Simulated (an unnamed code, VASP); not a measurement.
# MoWN2 in VASP and in the unnamed code

The input INCAR:

```
PREC = Accurate ; ENCUT = 600
EDIFF = 1E-6 ; ISMEAR = -1
SIGMA = 0.15 ; LREAL = F
LASPH = T ; NELM = 120
ALGO = Normal ; ISIF = 2
LWAVE = F ; LCHARG = T
GGA = PE ; LELF = T
LVHAR = T ; NBANDS = 27
GGA_COMPAT = F
```

KPOINTS

```
regular mesh
0
Gamma
  3 3 1
```

File POSCAR:

```
MoWN2
1.0
    3.1996940000     -0.0579640000     -0.0557590000
   -1.6500460000      2.8569670000      0.1485050000
   -0.0910540000      0.2274540000      5.5075060000
W Mo N
1 1 2
Direct
    0.8356750000      1.1169290000      0.2102300000
    1.1612580000      0.7639340000      0.6906760000
    0.7889190000      1.0759300000      0.5155200000
    1.1570180000      0.7801770000      1.0608620000
```

Input for the unnamed code:

```yaml
crystal:
  lattice:
  - [3.199694, -0.057964, -0.055759]
  - [-1.650046, 2.856967, 0.148505]
  - [-0.091054, 0.227454, 5.507506]
  atoms:
  - symbol: W
    position: [0.835675, 1.116929, 0.21023]
  - symbol: Mo
    position: [1.161258, 0.763934, 0.690676]
  - symbol: N
    position: [0.788919, 1.07593, 0.51552]
  - symbol: N
    position: [1.157018, 0.780177, 1.060862]
kpoints:
  mp_grid:
    grid: [3, 3, 1]
    shift: [0.0, 0.0, 0.0]
hamiltonian:
  xc: pbe
  dispersion: none
  pseudopotentials:
    kind: all_electron
    lapw:
      basis_error: 0.025 meV
      muffin_tin_radii: {N: 0.6171, Mo: 0.8968, W: 0.8968}
magnetization: {spin_polarized: false}
scf:
  occupations: {method: fermi_dirac, width: 0.15 eV}
  convergence: {dr2_threshold: 4e-10 eV}
  max_iter: 300
  n_bands: 76
output: {forces: true, stress: true}
```

Alike in both runs: task single point; functional PBE; k mesh 3 × 3 × 1; no spin polarisation.

|  | VASP | unnamed code |
| --- | --- | --- |
| version | VASP 6.6.1 | unnamed-code development build |
| potentials or method | VASP PAW PBE potentials, release 64 (W_sv, Mo_sv, N), cutoff 600 eV | all-electron full-potential LAPW, scalar-relativistic |
| occupations | fermi-dirac, width 0.15 eV | fermi-dirac |

|  | VASP | unnamed code | unnamed code less VASP |
| --- | --- | --- | --- |
| pressure (GPa) | 12.7 | 11.6 | -1.15 |
| traceless stress, the component that is largest in VASP (GPa) | 30.15 | 29.23 | -0.925 |
| rms of the force components (eV/Å) | 4.627 | 4.515 | -0.1126 |

Atom by atom the forces differ by 0.120 eV/Å (rms over components). The unnamed code ran all-electron here, and VASP with PAW potentials.

The k mesh is coarse, so the values compare programs but aren't converged. Neither program's run includes spin-orbit coupling.
